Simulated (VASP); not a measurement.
# Ag (P4/mmm) in VASP: further runs

The runs below take Ag through single point, relaxation of cell and atoms, with PBE.

All numbers are computed with VASP 6.6.1; they aren't measurements. Logs are shortened: lines on timing, memory, paths and dates and some standing lists are left out, and cuts for length are marked.

## (1) The cell of the first run

The structure is tetragonal, space group P4/mmm (No. 123). The conventional cell has a = 2.742 Å, b = 2.742 Å, c = 14.793 Å, α = 90.00°, β = 90.00°, γ = 90.00°. Ag (site symmetry 4mm) has 5 Ag at 2.74 to 2.77 Å within 3.6 Å. Within 3.6 Å of Ag (site symmetry 4mm) lie 6 Ag at 2.74 to 2.77 Å.

## (2) Single point, PBE

INCAR reads:

```
SYSTEM = Ag
  PREC = Accurate
  ENCUT = 520
  EDIFF = 1E-7
  ISMEAR = 0
  SIGMA = 0.1
  LREAL = .FALSE.
  LASPH = .TRUE.
  NELM = 100
  ALGO = Fast
  ISIF = 2
  LWAVE = .FALSE.
  LCHARG = .FALSE.
  GGA = PE
  NBANDS = 30
```

KPOINTS reads:

```
Automatic mesh
0
G
  12 12 4
  0 0 0
```

POSCAR reads:

```
Ag
1.0
    2.7420774518      0.0000000000      0.0000000000
    0.0000000000      2.7420774518      0.0000000000
    0.0000000000      0.0000000000     14.7925973748
Ag
4
Direct
    0.0000000000      0.0000000000      0.2202055955
    0.0000000000      0.0000000000      0.4073738825
    0.0000000000      0.0000000000      0.5926261175
    0.0000000000      0.0000000000      0.7797944045
```

Potentials or basis: VASP PAW PBE potentials, release 64 (Ag).

Run with:

```console
> cat potpaw_PBE.64/Ag/POTCAR > POTCAR
> mpirun -np 1 vasp_std > vasp.out
```

OUTCAR:

```text
SYSTEM = Ag
   PREC = Accurate
   ENCUT = 520
   EDIFF = 1E-7
   ISMEAR = 0
   LREAL = .FALSE.
   LASPH = .TRUE.
   NELM = 100
   ISIF = 2
   GGA = PE

 ion  position               nearest neighbor table
   1  0.000  0.000  0.220-   2 2.77
   2  0.000  0.000  0.407-   3 2.74   1 2.77
   3  0.000  0.000  0.593-   2 2.74   4 2.77
   4  0.000  0.000  0.780-   3 2.77

  LATTYP: Found a simple tetragonal cell.
 ALAT       =     2.7420774518
 C/A-ratio  =     5.3946679606

  Lattice vectors:

 A1 = (   2.7420774518,   0.0000000000,   0.0000000000)
 A2 = (   0.0000000000,   2.7420774518,   0.0000000000)
 A3 = (   0.0000000000,   0.0000000000,  14.7925973748)

Analysis of symmetry for initial positions (statically):
=====================================================================
 Subroutine PRICEL returns:
 Original cell was already a primitive cell.

 Routine SETGRP: Setting up the symmetry group for a
 simple tetragonal supercell.

 Subroutine GETGRP returns: Found 16 space group operations
 (whereof 16 operations were pure point group operations)
 out of a pool of 16 trial point group operations.

The static configuration has the point symmetry D_4h.

Analysis of symmetry for dynamics (positions and initial velocities):
=====================================================================
 Subroutine PRICEL returns:
 Original cell was already a primitive cell.

 Routine SETGRP: Setting up the symmetry group for a
 simple tetragonal supercell.

 Subroutine GETGRP returns: Found 16 space group operations
 (whereof 16 operations were pure point group operations)
 out of a pool of 16 trial point group operations.

The dynamic configuration has the point symmetry D_4h.

 Subroutine INISYM returns: Found 16 space group operations
 (whereof 16 operations are pure point group operations),
 and found     1 'primitive' translations

----------------------------------------------------------------------------------------

                                     Primitive cell

  volume of cell :     111.2254

  direct lattice vectors                    reciprocal lattice vectors
     2.742077452  0.000000000  0.000000000     0.364687000  0.000000000  0.000000000
     0.000000000  2.742077452  0.000000000     0.000000000  0.364687000  0.000000000
     0.000000000  0.000000000 14.792597375     0.000000000  0.000000000  0.067601380

  length of vectors
     2.742077452  2.742077452 14.792597375     0.364687000  0.364687000  0.067601380

  position of ions in fractional coordinates (direct lattice)
     0.000000000  0.000000000  0.220205595
     0.000000000  0.000000000  0.407373883
     0.000000000  0.000000000  0.592626118
     0.000000000  0.000000000  0.779794405

  ion indices of the primitive-cell ions
   primitive index   ion index
                 1           1
                 2           2
                 3           3
                 4           4

----------------------------------------------------------------------------------------

 KPOINTS: Automatic mesh

Automatic generation of k-mesh.
 Grid dimensions read from file:
 generate k-points for:   12   12    4

 Generating k-lattice:

  Cartesian coordinates                     Fractional coordinates (reciprocal lattice)
     0.030390583  0.000000000  0.000000000     0.083333333  0.000000000  0.000000000
     0.000000000  0.030390583  0.000000000     0.000000000  0.083333333  0.000000000
     0.000000000  0.000000000  0.016900345     0.000000000  0.000000000  0.250000000

  Length of vectors
     0.030390583  0.030390583  0.016900345

  Shift w.r.t. Gamma in fractional coordinates (k-lattice)
     0.000000000  0.000000000  0.000000000

 Subroutine IBZKPT returns following result:
 ===========================================

 Found     84 irreducible k-points:

 Following reciprocal coordinates:
            Coordinates               Weight
  0.000000  0.000000  0.000000      1.000000
  0.083333  0.000000  0.000000      4.000000
  0.166667  0.000000  0.000000      4.000000
  0.250000  0.000000  0.000000      4.000000
  0.333333  0.000000  0.000000      4.000000
  0.416667  0.000000  0.000000      4.000000
[... 16 lines left out ...]
  0.333333  0.333333  0.000000      4.000000
  0.416667  0.333333  0.000000      8.000000
 [... further k-points ...]
   k-points           NKPTS =     84   k-points in BZ     NKDIM =     84   number of bands    NBANDS=     30
   number of dos      NEDOS =    301   number of ions     NIONS =      4
   total plane-waves  NPLWV =  44800
   dimension x,y,z NGX =    20 NGY =   20 NGZ =  112
   dimension x,y,z NGXF=    40 NGYF=   40 NGZF=  224
   ions per type =               4
   NGX,Y,Z   is equivalent  to a cutoff of  12.13, 12.13, 12.59 a.u.
   NGXF,Y,Z  is equivalent  to a cutoff of  24.25, 24.25, 25.17 a.u.
 SYSTEM =  Ag
   PREC   = accura    normal or accurate (medium, high low for compatibility)
   ISTART =      0    job   : 0-new  1-cont  2-samecut
   ICHARG =      2    charge: 1-file 2-atom 10-const
   ISPIN  =      1    spin polarized calculation?
   LNONCOLLINEAR =      F non collinear calculations
   LSORBIT =      F    spin-orbit coupling
   LASPH  =      T    aspherical Exc in radial PAW
   ENCUT  =  520.0 eV  38.22 Ry    6.18 a.u.   5.10  5.10 27.50*2*pi/ulx,y,z
   NELM   =    100;   NELMIN=  2; NELMDL= -5     # of ELM steps
   EDIFF  = 0.1E-06   stopping-criterion for ELM
   LREAL  =      F    real-space projection
   EDIFFG = 0.1E-05   stopping-criterion for IOM
   NSW    =      0    number of steps for IOM
   IBRION =     -1    ionic relax: 0-MD 1-quasi-New 2-CG
   NFREE  =      0    steps in history (QN), initial steepest desc. (CG)
   ISIF   =      2    stress and relaxation
   ISYM   =      2    0-nonsym 1-usesym 2-fastsym
   POTIM  = 0.5000    time-step for ionic-motion
   TEBEG  =    0.0;   TEEND  =   0.0 temperature during run
   PSTRESS=    0.0 pullay stress
   NELECT =      44.0000    total number of electrons
   NUPDOWN=      -1.0000    fix difference up-down
   EMIN   =  10.00;   EMAX   =-10.00  energy-range for DOS
   EFERMI =   0.00;   METHOD = LEGACY
   ISMEAR =     0;   SIGMA  =   0.10  broadening in eV -4-tet -1-fermi 0-gaus
   EFERMI_NEDOS =   21; number of points for ismear=-14 and -15
   IALGO  =     68    algorithm
   IMIX   =      4    mixing-type and parameters
     AMIX     =   0.40;   BMIX     =  1.00
     AMIX_MAG =   1.60;   BMIX_MAG =  1.00
  volume/ion in A,a.u.               =      27.81       187.65
  Fermi-wavevector in a.u.,A,eV,Ry     =   1.201779  2.271032 19.650508  1.444272
  Thomas-Fermi vector in A             =   2.337578
   LORBIT       =      0    0 simple, 1 ext, 2 COOP (PROOUT), +10 PAW based schemes
   GGA     = PE    functional components
   LHFCALC =     F    Hartree Fock is set to
   AEXX    =    0.0000 exact exchange contribution
   IVDW    =     0    specifies the selected vdW correction
   LEPSILON=     F    determine dielectric tensor
   LRPA    =     F    only Hartree local field effects (RPA)
 non-spin polarized calculation
 RMM-DIIS sequential band-by-band and
 Gauss-broadening in eV      SIGMA  =   0.10
  energy-cutoff  :      520.00
  volume of cell :      111.23
 maximum number of plane-waves:      3024
   NGX = 11   NGY = 11   NGZ = 55

 number of electron      44.0000020 magnetization

 Free energy of the ion-electron system (eV)
  ---------------------------------------------------
  ext. energy  EPLUGINS =         0.00000000
  ---------------------------------------------------
  free energy    TOTEN  =        -9.05015300 eV

  energy without entropy =       -9.04479274  energy(sigma->0) =       -9.04747287

 E-fermi :   3.3961     XC(G=0):  -8.8786

 val. band max:        3.3628547624   @ k =   0.1667   0.1667   0.2500
 cond. band min:       3.3963358583   @ k =   0.2500   0.0000   0.2500
 fundamental gap:      0.0334810958
 Fermi energy:         3.3961359242

 k-point     1 :       0.0000    0.0000    0.0000
  band No.  band energies     occupation
      1      -2.8400      2.00000
      2      -2.3887      2.00000
      3      -2.3813      2.00000
      4      -2.2626      2.00000
      5      -2.1850      2.00000
      6      -2.1259      2.00000
[... 22 lines left out ...]
     29      12.5550      0.00000
     30      16.6471      0.00000

 k-point     2 :       0.0833    0.0000    0.0000
  band No.  band energies     occupation
      1      -2.6879      2.00000
      2      -2.3020      2.00000
      3      -2.2861      2.00000
      4      -2.1479      2.00000
      5      -2.1422      2.00000
      6      -2.0780      2.00000
[... 22 lines left out ...]
     29      12.6958      0.00000
     30      16.1700      0.00000

 k-point     3 :       0.1667    0.0000    0.0000
  band No.  band energies     occupation
      1      -2.4171      2.00000
      2      -2.1804      2.00000
      3      -2.0963      2.00000
      4      -2.0006      2.00000
      5      -1.9574      2.00000
      6      -1.8342      2.00000
[... 22 lines left out ...]
     29      13.0789      0.00000
     30      13.6510      0.00000

 k-point     4 :       0.2500    0.0000    0.0000
  band No.  band energies     occupation
      1      -2.2364      2.00000
      2      -2.0616      2.00000
      3      -1.9437      2.00000
      4      -1.8958      2.00000
      5      -1.8494      2.00000
      6      -1.5078      2.00000
[... 22 lines left out ...]
     29      11.8424      0.00000
     30      12.6320      0.00000

 k-point     5 :       0.3333    0.0000    0.0000
  band No.  band energies     occupation
      1      -2.1139      2.00000
      2      -1.9475      2.00000
      3      -1.8832      2.00000
      4      -1.7843      2.00000
      5      -1.7603      2.00000
      6      -1.7465      2.00000
[... 22 lines left out ...]
     29       9.5892      0.00000
     30      10.8839      0.00000
[... 526 lines left out ...]
     29      10.4642      0.00000
     30      12.3506      0.00000

 k-point    22 :       0.5000    0.2500    0.0000
  band No.  band energies     occupation
      1      -1.9727      2.00000
      2      -1.6015      2.00000
      3      -1.6013      2.00000
      4      -1.5280      2.00000
      5      -1.2880      2.00000
      6      -1.2373      2.00000
[... 22 lines left out ...]
     29       9.7576      0.00000
     30      12.2869      0.00000

 k-point    23 :       0.3333    0.3333    0.0000
  band No.  band energies     occupation
      1      -1.7170      2.00000
      2      -1.6591      2.00000
      3      -1.5765      2.00000
      4      -1.5293      2.00000
      5      -1.3779      2.00000
      6      -1.3003      2.00000
[... 22 lines left out ...]
     29      12.0083      0.00000
     30      12.1138      0.00000

 k-point    24 :       0.4167    0.3333    0.0000
  band No.  band energies     occupation
      1      -1.9206      2.00000
      2      -1.7888      2.00000
      3      -1.7621      2.00000
      4      -1.5276      2.00000
      5      -1.4891      2.00000
      6      -1.4504      2.00000
[... 22 lines left out ...]
     29      11.4165      0.00000
     30      12.9025      0.00000

 [... further k-points ...]
[... 5 lines left out ...]
  --------------------------------------------------------------------------------------
  -------------------------------------------------------------------------------------
  Total       -0.0607354     -0.0607354     -0.0657987      0.0000000      0.0000000     -0.0000000
  in kB       -0.8748806     -0.8748806     -0.9478155      0.0000000      0.0000000     -0.0000000
  external PRESSURE =      -0.8991922 kB  Pullay stress =       0.0000000 kB

 VOLUME and BASIS-vectors are now :
 -----------------------------------------------------------------------------
  energy-cutoff  :      520.00
  volume of cell :      111.23
      direct lattice vectors                 reciprocal lattice vectors
     2.742077452  0.000000000  0.000000000     0.364687000  0.000000000  0.000000000
     0.000000000  2.742077452  0.000000000     0.000000000  0.364687000  0.000000000
     0.000000000  0.000000000 14.792597375     0.000000000  0.000000000  0.067601380

 POSITION                                       TOTAL-FORCE (eV/Angst)
 -----------------------------------------------------------------------------------
      0.00000      0.00000      3.25741         0.000000     -0.000000     -0.001904
      0.00000      0.00000      6.02612         0.000000      0.000000      0.004845
      0.00000      0.00000      8.76648         0.000000      0.000000     -0.004845
      0.00000      0.00000     11.53518        -0.000000      0.000000      0.001904
 -----------------------------------------------------------------------------------
    total drift:                               -0.000000      0.000000     -0.000000

  FREE ENERGIE OF THE ION-ELECTRON SYSTEM (eV)
  ---------------------------------------------------
  free  energy   TOTEN  =        -9.0501530046 eV

  energy  without entropy=       -9.0447927393  energy(sigma->0) =       -9.04747287
```

Run time: 3.4 min. Hardware: 1 thread of Intel Xeon Platinum 8375C at 2.90GHz (Ice Lake), shared host; peak memory 0.33 GiB.

Results:

```yaml
Free_energy: -9.0502 eV
Pressure: -0.1 GPa
Largest_force: 0.005 eV/Å
Band_gap_on_the_k_mesh: zero (band 22 reaches 7.56 eV, above the bottom of band 23 at 0.64 eV)
```

Forces on the atoms (eV/Å):
```
Ag   0.000  0.000 -0.002
Ag   0.000  0.000  0.005
Ag   0.000  0.000 -0.005
Ag   0.000  0.000  0.002
```

[end of part 1 of 2]
